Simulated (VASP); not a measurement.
# C in VASP: notebook

The runs below take C through single point, with PBE+D3(BJ).

Program: VASP 6.6.1. These are calculated values, not measurements. Logs are shortened: lines on timing, memory, paths and dates and some standing lists are left out, and cuts for length are marked.

## (1) The cell of the first run

The cell holds a slab with vacuum, 4 atoms: a = 2.466 Å, b = 2.466 Å, c = 17.500 Å, α = 90.00°, β = 90.00°, γ = 120.00°.

## (2) Single point, PBE+D3(BJ) (layers slid over each other)

Contents of INCAR:

```
SYSTEM = C
ALGO     = Normal         ! electronic algorithm
DIPOL    = 0.5 0.5 0.345
EDIFF    = 1E-6           ! SCF threshold, eV
ENCUT    = 520            ! plane-wave cutoff, eV
GGA      = PE             ! functional
IDIPOL   = 3            
ISIF     = 2              ! what is computed and relaxed
ISMEAR   = 0              ! smearing method
IVDW     = 12             ! dispersion correction
LASPH    = .True.         ! aspherical terms in the spheres
LCHARG   = .True.         ! write CHGCAR
LDIPOL   = .True.       
LELF     = .True.         ! ELF
LREAL    = .False.        ! projectors in reciprocal space
LVACPOTAV= .True.       
LVHAR    = .True.       
LWAVE    = .False.        ! write WAVECAR
NBANDS   = 16             ! bands
NELM     = 60             ! most SCF steps
PREC     = Accurate       ! precision mode
SIGMA    = 0.1            ! smearing width, eV
```

Contents of KPOINTS:

```
k-points
0
Gamma
  15 15 1
  0 0 0
```

Contents of POSCAR:

```
C
1.0
    2.4657189589      0.0000000000      0.0000000000
   -1.2328594795      2.1353752570      0.0000000000
    0.0000000000      0.0000000000     17.5000000000
C
4
Direct
    0.3333333333      0.6666666667      0.2571428571
    0.6666666667      0.3333333333      0.2571428571
    0.3333333333      1.0000000000      0.4320000000
    0.6666666667      0.6666666667      0.4320000000
```

Potentials or basis: VASP PAW PBE potentials, release 64 (C).

The run is started by

```bash
$ cat potpaw_PBE.64/C/POTCAR > POTCAR
$ mpirun -np 1 vasp_std > vasp.out
```

OUTCAR:

```text
SYSTEM = C
   EDIFF = 1E-6
   ENCUT = 520
   GGA = PE
   ISIF = 2
   ISMEAR = 0
   IVDW = 12
   LASPH = .True.
   LREAL = .False.
   NELM = 60
   PREC = Accurate
 IVDW          = 12

 ion  position               nearest neighbor table
   1  0.333  0.667  0.257-   2 1.42   2 1.42   2 1.42
   2  0.667  0.333  0.257-   1 1.42   1 1.42   1 1.42
   3  0.333  0.000  0.432-   4 1.42   4 1.42   4 1.42
   4  0.667  0.667  0.432-   3 1.42   3 1.42   3 1.42

  LATTYP: Found a hexagonal cell.
 ALAT       =     2.4657189589
 C/A-ratio  =     7.0973214270

  Lattice vectors:

 A1 = (   2.4657189589,   0.0000000000,   0.0000000000)
 A2 = (  -1.2328594795,   2.1353752570,   0.0000000000)
 A3 = (   0.0000000000,   0.0000000000,  17.5000000000)

Analysis of symmetry for initial positions (statically):
=====================================================================
 Subroutine PRICEL returns:
 Original cell was already a primitive cell.

 Routine SETGRP: Setting up the symmetry group for a
 hexagonal supercell.

 Subroutine GETGRP returns: Found  4 space group operations
 (whereof  2 operations were pure point group operations)
 out of a pool of 24 trial point group operations.

The static configuration has the point symmetry C_1h.
 The point group associated with its full space group is C_2h.

Analysis of symmetry for dynamics (positions and initial velocities):
=====================================================================
 Subroutine PRICEL returns:
 Original cell was already a primitive cell.

 Routine SETGRP: Setting up the symmetry group for a
 hexagonal supercell.

 Subroutine GETGRP returns: Found  4 space group operations
 (whereof  2 operations were pure point group operations)
 out of a pool of 24 trial point group operations.

The dynamic configuration has the point symmetry C_1h.
 The point group associated with its full space group is C_2h.

 Subroutine INISYM returns: Found  4 space group operations
 (whereof  2 operations are pure point group operations),
 and found     1 'primitive' translations

----------------------------------------------------------------------------------------

                                     Primitive cell

  volume of cell :      92.1416

  direct lattice vectors                    reciprocal lattice vectors
     2.465718959  0.000000000  0.000000000     0.405561224  0.234150882  0.000000000
    -1.232859480  2.135375257  0.000000000     0.000000000  0.468301764  0.000000000
     0.000000000  0.000000000 17.500000000     0.000000000  0.000000000  0.057142857

  length of vectors
     2.465718959  2.465718959 17.500000000     0.468301764  0.468301764  0.057142857

  position of ions in fractional coordinates (direct lattice)
     0.333333333  0.666666667  0.257142857
     0.666666667  0.333333333  0.257142857
     0.333333333  0.000000000  0.432000000
     0.666666667  0.666666667  0.432000000

  ion indices of the primitive-cell ions
   primitive index   ion index
                 1           1
                 2           2
                 3           3
                 4           4

----------------------------------------------------------------------------------------

 KPOINTS: k-points

Automatic generation of k-mesh.
 Grid dimensions read from file:
 generate k-points for:   15   15    1

 Generating k-lattice:

  Cartesian coordinates                     Fractional coordinates (reciprocal lattice)
     0.027037415  0.015610059  0.000000000     0.066666667  0.000000000  0.000000000
     0.000000000  0.031220118  0.000000000     0.000000000  0.066666667  0.000000000
     0.000000000  0.000000000  0.057142857     0.000000000  0.000000000  1.000000000

  Length of vectors
     0.031220118  0.031220118  0.057142857

  Shift w.r.t. Gamma in fractional coordinates (k-lattice)
     0.000000000  0.000000000  0.000000000

 Subroutine IBZKPT returns following result:
 ===========================================

 Found     64 irreducible k-points:

 Following reciprocal coordinates:
            Coordinates               Weight
  0.000000  0.000000  0.000000      1.000000
  0.066667  0.000000  0.000000      2.000000
  0.000000  0.066667  0.000000      4.000000
  0.133333 -0.000000  0.000000      2.000000
  0.000000  0.133333  0.000000      4.000000
  0.200000 -0.000000  0.000000      2.000000
[... 16 lines left out ...]
 -0.266667  0.200000  0.000000      4.000000
  0.266667  0.066667  0.000000      4.000000
 [... further k-points ...]
   k-points           NKPTS =     64   k-points in BZ     NKDIM =     64   number of bands    NBANDS=     16
   number of dos      NEDOS =    301   number of ions     NIONS =      4
   total plane-waves  NPLWV =  45360
   dimension x,y,z NGX =    18 NGY =   18 NGZ =  140
   dimension x,y,z NGXF=    36 NGYF=   36 NGZF=  280
   ions per type =               4
   NGX,Y,Z   is equivalent  to a cutoff of  12.14, 12.14, 13.30 a.u.
   NGXF,Y,Z  is equivalent  to a cutoff of  24.27, 24.27, 26.60 a.u.
 SYSTEM =  C
   PREC   = accura    normal or accurate (medium, high low for compatibility)
   ISTART =      0    job   : 0-new  1-cont  2-samecut
   ICHARG =      2    charge: 1-file 2-atom 10-const
   ISPIN  =      1    spin polarized calculation?
   LNONCOLLINEAR =      F non collinear calculations
   LSORBIT =      F    spin-orbit coupling
   LASPH  =      T    aspherical Exc in radial PAW
   ENCUT  =  520.0 eV  38.22 Ry    6.18 a.u.   4.58  4.58 32.54*2*pi/ulx,y,z
   NELM   =     60;   NELMIN=  2; NELMDL= -5     # of ELM steps
   EDIFF  = 0.1E-05   stopping-criterion for ELM
   LREAL  =      F    real-space projection
   EDIFFG = 0.1E-04   stopping-criterion for IOM
   NSW    =      0    number of steps for IOM
   IBRION =     -1    ionic relax: 0-MD 1-quasi-New 2-CG
   NFREE  =      0    steps in history (QN), initial steepest desc. (CG)
   ISIF   =      2    stress and relaxation
   ISYM   =      2    0-nonsym 1-usesym 2-fastsym
   POTIM  = 0.5000    time-step for ionic-motion
   TEBEG  =    0.0;   TEEND  =   0.0 temperature during run
   PSTRESS=    0.0 pullay stress
   NELECT =      16.0000    total number of electrons
   NUPDOWN=      -1.0000    fix difference up-down
   EMIN   =  10.00;   EMAX   =-10.00  energy-range for DOS
   EFERMI =   0.00;   METHOD = LEGACY
   ISMEAR =     0;   SIGMA  =   0.10  broadening in eV -4-tet -1-fermi 0-gaus
   EFERMI_NEDOS =   21; number of points for ismear=-14 and -15
   IALGO  =     38    algorithm
   IMIX   =      4    mixing-type and parameters
     AMIX     =   0.40;   BMIX     =  1.00
     AMIX_MAG =   1.60;   BMIX_MAG =  1.00
  volume/ion in A,a.u.               =      23.04       155.45
  Fermi-wavevector in a.u.,A,eV,Ry     =   0.913334  1.725951 11.349690  0.834179
  Thomas-Fermi vector in A             =   2.037833
   LORBIT       =      0    0 simple, 1 ext, 2 COOP (PROOUT), +10 PAW based schemes
   GGA     = PE    functional components
   LHFCALC =     F    Hartree Fock is set to
   AEXX    =    0.0000 exact exchange contribution
   IVDW    =    12    specifies the selected vdW correction
   LEPSILON=     F    determine dielectric tensor
   LRPA    =     F    only Hartree local field effects (RPA)
 non-spin polarized calculation
 Gauss-broadening in eV      SIGMA  =   0.10
  energy-cutoff  :      520.00
  volume of cell :       92.14
 maximum number of plane-waves:      2521
   NGX =  9   NGY =  9   NGZ = 65

 dipolmoment           0.000000      0.000000      0.000283 electrons x Angstroem

 number of electron      15.9999998 magnetization

 dipolmoment           0.000000      0.000000     -0.000001 electrons x Angstroem

 Free energy of the ion-electron system (eV)
  ---------------------------------------------------
  ext. energy  EPLUGINS =         0.00000000
  ---------------------------------------------------
  free energy    TOTEN  =       -36.79626522 eV

  energy without entropy =      -36.79626519  energy(sigma->0) =      -36.79626520

 E-fermi :  -0.8813     XC(G=0):  -4.3710

 val. band max:       -1.2010722845   @ k =   0.3333   0.3333   0.0000
 cond. band min:      -0.5615462421   @ k =   0.3333   0.3333   0.0000
 fundamental gap:      0.6395260425
 Fermi energy:        -0.8812960729

 k-point     1 :       0.0000    0.0000    0.0000
  band No.  band energies     occupation
      1     -20.5291      2.00000
      2     -20.2304      2.00000
      3      -9.1941      2.00000
      4      -7.6879      2.00000
      5      -3.8982      2.00000
      6      -3.8974      2.00000
[... 8 lines left out ...]
     15       7.4338      0.00000
     16       7.4879      0.00000

 k-point     2 :       0.0667    0.0000    0.0000
  band No.  band energies     occupation
      1     -20.4231      2.00000
      2     -20.1261      2.00000
      3      -9.0668      2.00000
      4      -7.5654      2.00000
      5      -4.3281      2.00000
      6      -4.2951      2.00000
[... 8 lines left out ...]
     15       7.5235      0.00000
     16       7.8858      0.00000

 k-point     3 :       0.0000    0.0667    0.0000
  band No.  band energies     occupation
      1     -20.4231      2.00000
      2     -20.1261      2.00000
      3      -9.0665      2.00000
      4      -7.5657      2.00000
      5      -4.3276      2.00000
      6      -4.2953      2.00000
[... 8 lines left out ...]
     15       7.5367      0.00000
     16       7.8993      0.00000

 k-point     4 :       0.1333   -0.0000    0.0000
  band No.  band energies     occupation
      1     -20.1060      2.00000
      2     -19.8139      2.00000
      3      -8.6868      2.00000
      4      -7.2003      2.00000
      5      -5.4686      2.00000
      6      -5.4115      2.00000
[... 8 lines left out ...]
     15       7.5749      0.00000
     16       9.0917      0.00000

 k-point     5 :       0.0000    0.1333    0.0000
  band No.  band energies     occupation
      1     -20.1059      2.00000
      2     -19.8140      2.00000
      3      -8.6857      2.00000
      4      -7.2016      2.00000
      5      -5.4706      2.00000
      6      -5.4088      2.00000
[... 8 lines left out ...]
     15       7.5865      0.00000
     16       8.9954      0.00000

 k-point     6 :       0.2000   -0.0000    0.0000
  band No.  band energies     occupation
      1     -19.5799      2.00000
      2     -19.2960      2.00000
      3      -8.0610      2.00000
      4      -7.0304      2.00000
      5      -6.9462      2.00000
      6      -6.5984      2.00000
[... 8 lines left out ...]
     15       7.4366      0.00000
     16       7.7615      0.00000
[... 267 lines left out ...]
 k-point    21 :       0.2000    0.0667    0.0000
  band No.  band energies     occupation
      1     -19.1616      2.00000
      2     -18.8842      2.00000
      3      -7.9154      2.00000
      4      -7.8200      2.00000
      5      -7.5642      2.00000
      6      -6.1283      2.00000
[... 8 lines left out ...]
     15       7.6394      0.00000
     16       7.7058      0.00000

 k-point    22 :      -0.0667    0.2667    0.0000
  band No.  band energies     occupation
      1     -19.1612      2.00000
      2     -18.8846      2.00000
      3      -7.9209      2.00000
      4      -7.8116      2.00000
      5      -7.5600      2.00000
      6      -6.1369      2.00000
[... 8 lines left out ...]
     15       7.5855      0.00000
     16       7.7422      0.00000

 k-point    23 :      -0.2667    0.2000    0.0000
  band No.  band energies     occupation
      1     -19.1614      2.00000
      2     -18.8844      2.00000
      3      -7.9145      2.00000
      4      -7.8194      2.00000
      5      -7.5615      2.00000
      6      -6.1338      2.00000
[... 8 lines left out ...]
     15       7.5862      0.00000
     16       7.7593      0.00000

 k-point    24 :       0.2667    0.0667    0.0000
  band No.  band energies     occupation
      1     -18.3326      2.00000
      2     -18.0676      2.00000
      3      -9.6469      2.00000
      4      -9.5216      2.00000
      5      -6.7175      2.00000
      6      -6.6681      2.00000
[... 8 lines left out ...]
     15       7.5168      0.00000
     16       8.6371      0.00000

 [... further k-points ...]

------------------------ aborting loop because EDIFF is reached ----------------------------------------

 Edisp (eV)   -0.50983

 E8    (eV) :    -0.1540

  FORCE on cell =-STRESS in cart. coord.  units (eV):
  Direction    XX          YY          ZZ          XY          YZ          ZX
  --------------------------------------------------------------------------------------
  -------------------------------------------------------------------------------------
  Total       0.00181     0.05318     0.79735    -0.04448     0.15733    -0.09084
  in kB       0.03153     0.92466    13.86445    -0.77347     2.73571    -1.57946
  external pressure =        4.94 kB  Pullay stress =        0.00 kB

 VOLUME and BASIS-vectors are now :
 -----------------------------------------------------------------------------
  energy-cutoff  :      520.00
  volume of cell :       92.14
      direct lattice vectors                 reciprocal lattice vectors
     2.465718959  0.000000000  0.000000000     0.405561224  0.234150882  0.000000000
    -1.232859480  2.135375257  0.000000000     0.000000000  0.468301764  0.000000000
     0.000000000  0.000000000 17.500000000     0.000000000  0.000000000  0.057142857

 POSITION                                       TOTAL-FORCE (eV/Angst)
 -----------------------------------------------------------------------------------
     -0.00000      1.42358      4.50000         0.017298     -0.024293     -0.134470
      1.23286      0.71179      4.50000         0.012390     -0.027127     -0.134470
      0.82191      0.00000      7.56000        -0.012390      0.027127      0.134470
      0.82191      1.42358      7.56000        -0.017298      0.024293      0.134470
 -----------------------------------------------------------------------------------
    total drift:                               -0.000000      0.000000     -0.000033

  FREE ENERGIE OF THE ION-ELECTRON SYSTEM (eV)
  ---------------------------------------------------
  free  energy   TOTEN  =       -37.3060943560 eV

  energy  without entropy=      -37.3060943196  energy(sigma->0) =      -37.30609434

 vacuum level on the upper side and lower side of the slab         3.454         3.454
```

Wall time 65 s (1 thread of Intel Xeon 6975P-C (Granite Rapids), shared host); peak memory 0.24 GiB.

What came out:

```
Free energy                : -37.3061 eV
Largest force              : 0.138 eV/Å
Dispersion energy per atom : -0.127 eV
```

Forces on the atoms (eV/Å):
```
C    0.017 -0.024 -0.134
C    0.012 -0.027 -0.134
C   -0.012  0.027  0.134
C   -0.017  0.024  0.134
```

Caveat: the cell differs from its parent crystal (layers slid over each other).

(Part 1 of 2 ends here.)
